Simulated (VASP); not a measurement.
# BN: elastic constants with LDA

BN:

```xyz
4
Lattice="2.4982 0.0000 0.0000 -1.2491 2.1635 0.0000 0.0000 0.0000 6.6357" Properties=species:S:1:pos:R:3 pbc="T T T"
N     1.2491    0.7212    1.6589
N     0.0000    1.4424    4.9768
B     1.2491    0.7212    4.9768
B     0.0000    1.4424    1.6589
```

```yaml
Program: VASP 6.6.1
Task: elastic constants
Functional: LDA
Potentials_or_basis: VASP PAW LDA potentials, release 64 (N, B)
Cutoff: 600 eV
k_mesh: 9 × 9 × 3
Occupations: gaussian, width 0.01 eV
Spin: no spin polarisation
Dipole_correction: no
Ions_in_elastic_constants: relaxed
Further_INCAR_settings: ALGO = Normal; EDIFF = 1e-08; NBANDS = 16; IBRION = 6; POTIM = 0.015; NSW = 1; ISIF = 3
```

The voigt bulk modulus is 242 GPa and the highest phonon frequency at Γ, LO-TO splitting left out is 1363 cm⁻¹.

Phonon frequencies in cm⁻¹ (negative: imaginary):
```
              q point                                 frequencies
(0.000, 0.000, 0.000)  0 0 0 45 45 96 760 813 1363 1363 1363 1363
```

Elastic tensor in Voigt notation (GPa, in the Cartesian axes of the cell as first typed):
```
878 201  -1   0   0   0
201 878  -1   0   0   0
 -1  -1  19   0   0   0
  0   0   0   6   0   0
  0   0   0   0   6   0
  0   0   0   0   0 339
```

Clamped-ion elastic tensor (GPa):
```
915 165  -1   0   0   0
165 915  -1   0   0   0
 -1  -1  19   0   0   0
  0   0   0   6   0   0
  0   0   0   0   6   0
  0   0   0   0   0 375
```

It took 7.6 min on 1 thread of Intel(R) Xeon(R) Platinum 8488C (Sapphire Rapids), on a shared host, peak memory 0.22 GiB.

Note on the elastic constants: the pressures along x, y and z are −3.6, −3.6 and −0.78 GPa, from OUTCAR's first "in kB" line. By the convention of its IBRION = 6 tables, VASP leaves the pressure out of the nine constants of the upper-left block (C11, C12, …, C33). The slopes of stress against strain, which give the moduli and decide stability, include it. So each of those nine had the mean of the pressures along its two axes added, and the others, such as C44, are unchanged. For a stress that isn't hydrostatic this is approximate, and the constants may still be off by about 2.8 GPa. That makes C11 878 GPa in place of 882, and the Voigt bulk modulus 242 GPa in place of 244.

Caveat: the cell is under stress, which shifts elastic constants.
